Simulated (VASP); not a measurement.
# Zr (Im-3m) in VASP: a series of runs

Runs on Zr. Level: PBE. Tasks: single point.

Program: VASP 6.6.1. These are calculated values, not measurements. Logs are shortened: lines on timing, memory, paths and dates and some standing lists are left out, and cuts for length are marked.

## (1) The cell of the first run

It takes space group Im-3m (No. 229, cubic). The conventional cell has a = 3.575 Å, b = 3.575 Å, c = 3.575 Å, α = 90.00°, β = 90.00°, γ = 90.00°. Zr (site symmetry m-3m) has 14 Zr at 3.10 to 3.57 Å within 4.1 Å.

## (2) Single point, PBE

Contents of INCAR:

```
SYSTEM = Zr
ALGO = Normal ; EDIFF = 1E-6
ENCUT = 520 ; GGA = PE
ISIF = 2 ; ISMEAR = -1
LASPH = .TRUE. ; LCHARG = .TRUE.
LELF = .TRUE. ; LREAL = .FALSE.
LVHAR = .TRUE. ; LWAVE = .FALSE.
NBANDS = 12 ; NELM = 100
PREC = Accurate ; SIGMA = 0.05
```

Contents of KPOINTS:

```
k-points
0
G
  16 16 16
  0 0 0
```

Contents of POSCAR:

```
Zr
1.0
   -1.7874363926      1.7874363926      1.7874363926
    1.7874363926     -1.7874363926      1.7874363926
    1.7874363926      1.7874363926     -1.7874363926
Zr
1
Direct
    0.0000000000      0.0000000000      0.0000000000
```

Potentials or basis: VASP PAW PBE potentials, release 64 (Zr_sv).

Started as:

```sh
> cat potpaw_PBE.64/Zr_sv/POTCAR > POTCAR
> mpirun -np 1 vasp_std > vasp.out
```

OUTCAR:

```text
SYSTEM = Zr
   EDIFF = 1E-6
   ENCUT = 520
   GGA = PE
   ISIF = 2
   ISMEAR = -1
   LASPH = .TRUE.
   LREAL = .FALSE.
   NELM = 100
   PREC = Accurate

 ion  position               nearest neighbor table
   1  0.000  0.000  0.000-

  LATTYP: Found a body centered cubic cell.
 ALAT       =     3.5748727852

  Lattice vectors:

 A1 = (  -1.7874363926,   1.7874363926,   1.7874363926)
 A2 = (   1.7874363926,  -1.7874363926,   1.7874363926)
 A3 = (   1.7874363926,   1.7874363926,  -1.7874363926)

Analysis of symmetry for initial positions (statically):
=====================================================================
 Subroutine PRICEL returns:
 Original cell was already a primitive cell.

 Routine SETGRP: Setting up the symmetry group for a
 body centered cubic supercell.

 Subroutine GETGRP returns: Found 48 space group operations
 (whereof 48 operations were pure point group operations)
 out of a pool of 48 trial point group operations.

The static configuration has the point symmetry O_h .

Analysis of symmetry for dynamics (positions and initial velocities):
=====================================================================
 Subroutine PRICEL returns:
 Original cell was already a primitive cell.

 Routine SETGRP: Setting up the symmetry group for a
 body centered cubic supercell.

 Subroutine GETGRP returns: Found 48 space group operations
 (whereof 48 operations were pure point group operations)
 out of a pool of 48 trial point group operations.

The dynamic configuration has the point symmetry O_h .

 Subroutine INISYM returns: Found 48 space group operations
 (whereof 48 operations are pure point group operations),
 and found     1 'primitive' translations

----------------------------------------------------------------------------------------

                                     Primitive cell

  volume of cell :      22.8429

  direct lattice vectors                    reciprocal lattice vectors
    -1.787436393  1.787436393  1.787436393     0.000000000  0.279730234  0.279730234
     1.787436393 -1.787436393  1.787436393     0.279730234  0.000000000  0.279730234
     1.787436393  1.787436393 -1.787436393     0.279730234  0.279730234  0.000000000

  length of vectors
     3.095930647  3.095930647  3.095930647     0.395598290  0.395598290  0.395598290

  position of ions in fractional coordinates (direct lattice)
     0.000000000  0.000000000  0.000000000

  ion indices of the primitive-cell ions
   primitive index   ion index
                 1           1

----------------------------------------------------------------------------------------

 KPOINTS: k-points

Automatic generation of k-mesh.
 Grid dimensions read from file:
 generate k-points for:   16   16   16

 Generating k-lattice:

  Cartesian coordinates                     Fractional coordinates (reciprocal lattice)
     0.000000000  0.017483140  0.017483140     0.062500000  0.000000000  0.000000000
     0.017483140  0.000000000  0.017483140     0.000000000  0.062500000  0.000000000
     0.017483140  0.017483140  0.000000000     0.000000000  0.000000000  0.062500000

  Length of vectors
     0.024724893  0.024724893  0.024724893

  Shift w.r.t. Gamma in fractional coordinates (k-lattice)
     0.000000000  0.000000000  0.000000000

 Subroutine IBZKPT returns following result:
 ===========================================

 Found    145 irreducible k-points:

 Following reciprocal coordinates:
            Coordinates               Weight
  0.000000  0.000000  0.000000      1.000000
  0.062500  0.000000  0.000000     12.000000
  0.125000  0.000000  0.000000     12.000000
  0.187500  0.000000  0.000000     12.000000
  0.250000  0.000000  0.000000     12.000000
  0.312500  0.000000  0.000000     12.000000
[... 16 lines left out ...]
  0.187500  0.187500  0.000000     24.000000
  0.250000  0.187500  0.000000     48.000000
 [... further k-points ...]
   k-points           NKPTS =    145   k-points in BZ     NKDIM =    145   number of bands    NBANDS=     12
   number of dos      NEDOS =    301   number of ions     NIONS =      1
   total plane-waves  NPLWV =  13824
   dimension x,y,z NGX =    24 NGY =   24 NGZ =   24
   dimension x,y,z NGXF=    48 NGYF=   48 NGZF=   48
   ions per type =               1
   NGX,Y,Z   is equivalent  to a cutoff of  12.89, 12.89, 12.89 a.u.
   NGXF,Y,Z  is equivalent  to a cutoff of  25.78, 25.78, 25.78 a.u.
 SYSTEM =  Zr
   PREC   = accura    normal or accurate (medium, high low for compatibility)
   ISTART =      0    job   : 0-new  1-cont  2-samecut
   ICHARG =      2    charge: 1-file 2-atom 10-const
   ISPIN  =      1    spin polarized calculation?
   LNONCOLLINEAR =      F non collinear calculations
   LSORBIT =      F    spin-orbit coupling
   LASPH  =      T    aspherical Exc in radial PAW
   ENCUT  =  520.0 eV  38.22 Ry    6.18 a.u.   5.76  5.76  5.76*2*pi/ulx,y,z
   NELM   =    100;   NELMIN=  2; NELMDL= -5     # of ELM steps
   EDIFF  = 0.1E-05   stopping-criterion for ELM
   LREAL  =      F    real-space projection
   EDIFFG = 0.1E-04   stopping-criterion for IOM
   NSW    =      0    number of steps for IOM
   IBRION =     -1    ionic relax: 0-MD 1-quasi-New 2-CG
   NFREE  =      0    steps in history (QN), initial steepest desc. (CG)
   ISIF   =      2    stress and relaxation
   ISYM   =      2    0-nonsym 1-usesym 2-fastsym
   POTIM  = 0.5000    time-step for ionic-motion
   TEBEG  =    0.0;   TEEND  =   0.0 temperature during run
   PSTRESS=    0.0 pullay stress
   NELECT =      12.0000    total number of electrons
   NUPDOWN=      -1.0000    fix difference up-down
   EMIN   =  10.00;   EMAX   =-10.00  energy-range for DOS
   EFERMI =   0.00;   METHOD = LEGACY
   ISMEAR =    -1;   SIGMA  =   0.05  broadening in eV -4-tet -1-fermi 0-gaus
   EFERMI_NEDOS =   21; number of points for ismear=-14 and -15
   IALGO  =     38    algorithm
   IMIX   =      4    mixing-type and parameters
     AMIX     =   0.40;   BMIX     =  1.00
     AMIX_MAG =   1.60;   BMIX_MAG =  1.00
  volume/ion in A,a.u.               =      22.84       154.15
  Fermi-wavevector in a.u.,A,eV,Ry     =   1.320945  2.496224 23.740738  1.744895
  Thomas-Fermi vector in A             =   2.450734
   LORBIT       =      0    0 simple, 1 ext, 2 COOP (PROOUT), +10 PAW based schemes
   GGA     = PE    functional components
   LHFCALC =     F    Hartree Fock is set to
   AEXX    =    0.0000 exact exchange contribution
   IVDW    =     0    specifies the selected vdW correction
   LEPSILON=     F    determine dielectric tensor
   LRPA    =     F    only Hartree local field effects (RPA)
 non-spin polarized calculation
  energy-cutoff  :      520.00
  volume of cell :       22.84
 maximum number of plane-waves:       630
   NGX = 11   NGY = 11   NGZ = 11

 number of electron      12.0000000 magnetization

 Free energy of the ion-electron system (eV)
  ---------------------------------------------------
  ext. energy  EPLUGINS =         0.00000000
  ---------------------------------------------------
  free energy    TOTEN  =        -8.44341120 eV

  energy without entropy =       -8.42772824  energy(sigma->0) =       -8.43556972

 E-fermi :   8.9174     XC(G=0): -11.1630

 val. band max:        8.9137875298   @ k =  -0.3750  -0.4375   0.0625
 cond. band min:       8.9416181170   @ k =   0.1250   0.1250   0.0625
 fundamental gap:      0.0278305872
 Fermi energy:         8.9173968972

 k-point     1 :       0.0000    0.0000    0.0000
  band No.  band energies     occupation
      1     -39.5331      2.00000
      2     -17.0190      2.00000
      3     -17.0190      2.00000
      4     -17.0190      2.00000
      5       3.5234      2.00000
      6      10.0555      0.00000
      7      10.0555      0.00000
      8      10.0555      0.00000
      9      12.5768      0.00000
     10      12.5768      0.00000
     11      21.3735      0.00000
     12      21.3735      0.00000

 k-point     2 :       0.0625    0.0000    0.0000
  band No.  band energies     occupation
      1     -39.5270      2.00000
      2     -17.0609      2.00000
      3     -17.0317      2.00000
      4     -17.0193      2.00000
      5       3.6597      2.00000
      6       9.9636      0.00000
      7      10.0259      0.00000
      8      10.1872      0.00000
      9      12.4317      0.00000
     10      12.5752      0.00000
     11      21.4946      0.00000
     12      21.6193      0.00000

 k-point     3 :       0.1250    0.0000    0.0000
  band No.  band energies     occupation
      1     -39.5095      2.00000
      2     -17.1789      2.00000
      3     -17.0678      2.00000
      4     -17.0202      2.00000
      5       4.0497      2.00000
      6       9.7161      0.00000
      7       9.8976      0.00000
      8      10.5768      0.00000
      9      12.1588      0.00000
     10      12.5808      0.00000
     11      21.7740      0.00000
     12      22.3259      0.00000
[... 286 lines left out ...]
 k-point    23 :       0.1875    0.1875    0.0000
  band No.  band energies     occupation
      1     -39.4134      2.00000
      2     -17.7204      2.00000
      3     -17.2640      2.00000
      4     -17.0936      2.00000
      5       6.2356      2.00000
      6       8.6154      1.99525
      7       8.9432      0.74720
      8      11.8650      0.00000
      9      13.1749      0.00000
     10      13.5696      0.00000
     11      21.0878      0.00000
     12      22.4928      0.00000

 k-point    24 :       0.2500    0.1875    0.0000
  band No.  band energies     occupation
      1     -39.3886      2.00000
      2     -17.8225      2.00000
      3     -17.3493      2.00000
      4     -17.1072      2.00000
      5       6.7092      2.00000
      6       8.4003      1.99994
      7       8.9507      0.67919
      8      12.0629      0.00000
      9      13.2606      0.00000
     10      14.6698      0.00000
     11      20.1683      0.00000
     12      21.7760      0.00000

 [... further k-points ...]
[... 5 lines left out ...]
  --------------------------------------------------------------------------------------
  -------------------------------------------------------------------------------------
  Total        0.0048945      0.0048945      0.0048945      0.0000000     -0.0000000      0.0000000
  in kB        0.3432966      0.3432966      0.3432966      0.0000000     -0.0000000      0.0000000
  external PRESSURE =       0.3432966 kB  Pullay stress =       0.0000000 kB

 VOLUME and BASIS-vectors are now :
 -----------------------------------------------------------------------------
  energy-cutoff  :      520.00
  volume of cell :       22.84
      direct lattice vectors                 reciprocal lattice vectors
    -1.787436393  1.787436393  1.787436393     0.000000000  0.279730234  0.279730234
     1.787436393 -1.787436393  1.787436393     0.279730234  0.000000000  0.279730234
     1.787436393  1.787436393 -1.787436393     0.279730234  0.279730234  0.000000000

 POSITION                                       TOTAL-FORCE (eV/Angst)
 -----------------------------------------------------------------------------------
      0.00000      0.00000      0.00000         0.000000     -0.000000      0.000000
 -----------------------------------------------------------------------------------
    total drift:                                0.000000      0.000000      0.000000

  FREE ENERGIE OF THE ION-ELECTRON SYSTEM (eV)
  ---------------------------------------------------
  free  energy   TOTEN  =        -8.4434112036 eV

  energy  without entropy=       -8.4277282353  energy(sigma->0) =       -8.43556972
```

Wall time 19 s (1 thread of Intel Xeon Platinum 8488C (Sapphire Rapids), shared host); peak memory 0.16 GiB.

Results:

```yaml
Free_energy: -8.4434 eV
Pressure: 0.0 GPa
Band_gap_on_the_k_mesh: zero (band 6 reaches 10.06 eV, above the bottom of band 7 at 8.18 eV)
```

## (3) Single point, PBE (volume scaled by 0.95)

Contents of INCAR:

```
SYSTEM = Zr
PREC = Accurate
ENCUT = 520
EDIFF = 1E-7
ISMEAR = -1
SIGMA = 0.05
LREAL = .FALSE.
LASPH = .TRUE.
NELM = 60
ALGO = Normal
ISIF = 2
LWAVE = .FALSE.
LCHARG = .FALSE.
GGA = PE
NBANDS = 12
```

Contents of KPOINTS:

```
Automatic mesh
0
G
  16 16 16
  0 0 0
```

Contents of POSCAR:

```
Zr
1.0
   -1.7571350072      1.7571350072      1.7571350072
    1.7571350072     -1.7571350072      1.7571350072
    1.7571350072      1.7571350072     -1.7571350072
Zr
1
Direct
    0.0000000000      0.0000000000      0.0000000000
```

Potentials or basis: VASP PAW PBE potentials, release 64 (Zr_sv).

Started as:

```sh
> cat potpaw_PBE.64/Zr_sv/POTCAR > POTCAR
> mpirun -np 1 vasp_std > vasp.out
```

OUTCAR:

```text
SYSTEM = Zr
   PREC = Accurate
   ENCUT = 520
   EDIFF = 1E-7
   ISMEAR = -1
   LREAL = .FALSE.
   LASPH = .TRUE.
   NELM = 60
   ISIF = 2
   GGA = PE

 ion  position               nearest neighbor table
   1  0.000  0.000  0.000-

  LATTYP: Found a body centered cubic cell.
 ALAT       =     3.5142700144

  Lattice vectors:

 A1 = (  -1.7571350072,   1.7571350072,   1.7571350072)
 A2 = (   1.7571350072,  -1.7571350072,   1.7571350072)
 A3 = (   1.7571350072,   1.7571350072,  -1.7571350072)

Analysis of symmetry for initial positions (statically):
=====================================================================
 Subroutine PRICEL returns:
 Original cell was already a primitive cell.

 Routine SETGRP: Setting up the symmetry group for a
 body centered cubic supercell.

 Subroutine GETGRP returns: Found 48 space group operations
 (whereof 48 operations were pure point group operations)
 out of a pool of 48 trial point group operations.

The static configuration has the point symmetry O_h .

Analysis of symmetry for dynamics (positions and initial velocities):
=====================================================================
 Subroutine PRICEL returns:
 Original cell was already a primitive cell.

 Routine SETGRP: Setting up the symmetry group for a
 body centered cubic supercell.

 Subroutine GETGRP returns: Found 48 space group operations
 (whereof 48 operations were pure point group operations)
 out of a pool of 48 trial point group operations.

The dynamic configuration has the point symmetry O_h .

 Subroutine INISYM returns: Found 48 space group operations
 (whereof 48 operations are pure point group operations),
 and found     1 'primitive' translations

----------------------------------------------------------------------------------------

                                     Primitive cell
[... 107 lines left out ...]
   IMIX   =      4    mixing-type and parameters
     AMIX     =   0.40;   BMIX     =  1.00
     AMIX_MAG =   1.60;   BMIX_MAG =  1.00
  volume/ion in A,a.u.               =      21.70       146.44
  Fermi-wavevector in a.u.,A,eV,Ry     =   1.343724  2.539270 24.566605  1.805595
  Thomas-Fermi vector in A             =   2.471775
   LORBIT       =      0    0 simple, 1 ext, 2 COOP (PROOUT), +10 PAW based schemes
   GGA     = PE    functional components
   LHFCALC =     F    Hartree Fock is set to
   AEXX    =    0.0000 exact exchange contribution
   IVDW    =     0    specifies the selected vdW correction
   LEPSILON=     F    determine dielectric tensor
   LRPA    =     F    only Hartree local field effects (RPA)
 non-spin polarized calculation
  energy-cutoff  :      520.00
  volume of cell :       21.70
 maximum number of plane-waves:       603
   NGX = 11   NGY = 11   NGZ = 11

 number of electron      12.0000000 magnetization

 Free energy of the ion-electron system (eV)
  ---------------------------------------------------
  ext. energy  EPLUGINS =         0.00000000
  ---------------------------------------------------
  free energy    TOTEN  =        -8.42583742 eV

  energy without entropy =       -8.41140293  energy(sigma->0) =       -8.41862017

 E-fermi :   9.4968     XC(G=0): -11.3992

 val. band max:        9.4903315235   @ k =   0.1250   0.1250   0.0625
 cond. band min:       9.5063265394   @ k =  -0.3750   0.3750   0.1250
 fundamental gap:      0.0159950159
 Fermi energy:         9.4967939123

 k-point     1 :       0.0000    0.0000    0.0000
  band No.  band energies     occupation
      1     -38.8507      2.00000
      2     -16.2524      2.00000
      3     -16.2524      2.00000
      4     -16.2524      2.00000
      5       4.0359      2.00000
      6      10.6648      0.00000
      7      10.6648      0.00000
      8      10.6648      0.00000
      9      13.3286      0.00000
     10      13.3286      0.00000
     11      22.1270      0.00000
     12      22.1270      0.00000
[... 331 lines left out ...]
 k-point    24 :       0.2500    0.1875   -0.0000
  band No.  band energies     occupation
      1     -38.6725      2.00000
      2     -17.1970      2.00000
      3     -16.6406      2.00000
      4     -16.3567      2.00000
      5       7.2710      2.00000
      6       8.9234      1.99998
      7       9.5536      0.48622
      8      12.7852      0.00000
      9      14.0892      0.00000
     10      15.6023      0.00000
     11      21.2537      0.00000
     12      22.9078      0.00000

 [... further k-points ...]
[... 5 lines left out ...]
  --------------------------------------------------------------------------------------
  -------------------------------------------------------------------------------------
  Total        0.6654398      0.6654398      0.6654398      0.0000000      0.0000000      0.0000000
  in kB       49.1296872     49.1296872     49.1296872      0.0000000      0.0000000      0.0000000
  external PRESSURE =      49.1296872 kB  Pullay stress =       0.0000000 kB

 VOLUME and BASIS-vectors are now :
 -----------------------------------------------------------------------------
  energy-cutoff  :      520.00
  volume of cell :       21.70
      direct lattice vectors                 reciprocal lattice vectors
    -1.757135007  1.757135007  1.757135007     0.000000000  0.284554117  0.284554117
     1.757135007 -1.757135007  1.757135007     0.284554117  0.000000000  0.284554117
     1.757135007  1.757135007 -1.757135007     0.284554117  0.284554117  0.000000000

 POSITION                                       TOTAL-FORCE (eV/Angst)
 -----------------------------------------------------------------------------------
      0.00000      0.00000      0.00000        -0.000000     -0.000000     -0.000000
 -----------------------------------------------------------------------------------
    total drift:                                0.000000      0.000000      0.000000

  FREE ENERGIE OF THE ION-ELECTRON SYSTEM (eV)
  ---------------------------------------------------
  free  energy   TOTEN  =        -8.4258374156 eV

  energy  without entropy=       -8.4114029283  energy(sigma->0) =       -8.41862017
```

OSZICAR:

```text
N       E                     dE             d eps       ncg     rms          rms(c)
DAV:   1     0.887176877972E+02    0.88718E+02   -0.70205E+03  3488   0.101E+03
DAV:   2    -0.556396511617E+01   -0.94282E+02   -0.91631E+02  4056   0.274E+02
DAV:   3    -0.864874350094E+01   -0.30848E+01   -0.30378E+01  5112   0.419E+01
DAV:   4    -0.871017660489E+01   -0.61433E-01   -0.61391E-01  3992   0.584E+00
DAV:   5    -0.871191910595E+01   -0.17425E-02   -0.17425E-02  4988   0.709E-01    0.116E+01
DAV:   6    -0.846442741107E+01    0.24749E+00   -0.33896E-01  3808   0.543E+00    0.484E+00
DAV:   7    -0.842256380936E+01    0.41864E-01   -0.17748E-01  4328   0.377E+00    0.683E-01
DAV:   8    -0.842583853028E+01   -0.32747E-02   -0.10927E-02  4040   0.121E+00    0.697E-02
DAV:   9    -0.842584575179E+01   -0.72215E-05   -0.37560E-04  4460   0.158E-01    0.263E-02
DAV:  10    -0.842584266257E+01    0.30892E-05   -0.13647E-05  4052   0.374E-02    0.882E-03
DAV:  11    -0.842583763809E+01    0.50245E-05   -0.24328E-06  5076   0.142E-02    0.305E-03
DAV:  12    -0.842583742573E+01    0.21236E-06   -0.23334E-08  2848   0.180E-03    0.157E-03
DAV:  13    -0.842583741563E+01    0.10096E-07   -0.16231E-08  1996   0.176E-03
   1 F= -.84258374E+01 E0= -.84186202E+01  d E =-.144345E-01
```

stdout:

```text
POSCAR found type information on POSCAR Zr
 POSCAR found :  1 types and       1 ions
 scaLAPACK will be used
 LDA part: xc-table for (Slater+PW92), standard interpolation
 POSCAR, INCAR and KPOINTS ok, starting setup
 FFT: planning ... GRIDC
 FFT: planning ... GRID_SOFT
 FFT: planning ... GRID
 WAVECAR not read
 entering main loop
```

Run time: 40 s. Hardware: 1 thread of Intel Xeon Platinum 8375C at 2.90GHz (Ice Lake), shared host; peak memory 0.16 GiB.

What came out:

```yaml
Free_energy: -8.4258 eV
Pressure: 4.9 GPa
Band_gap_on_the_k_mesh: zero (band 6 reaches 10.66 eV, above the bottom of band 7 at 8.71 eV)
```
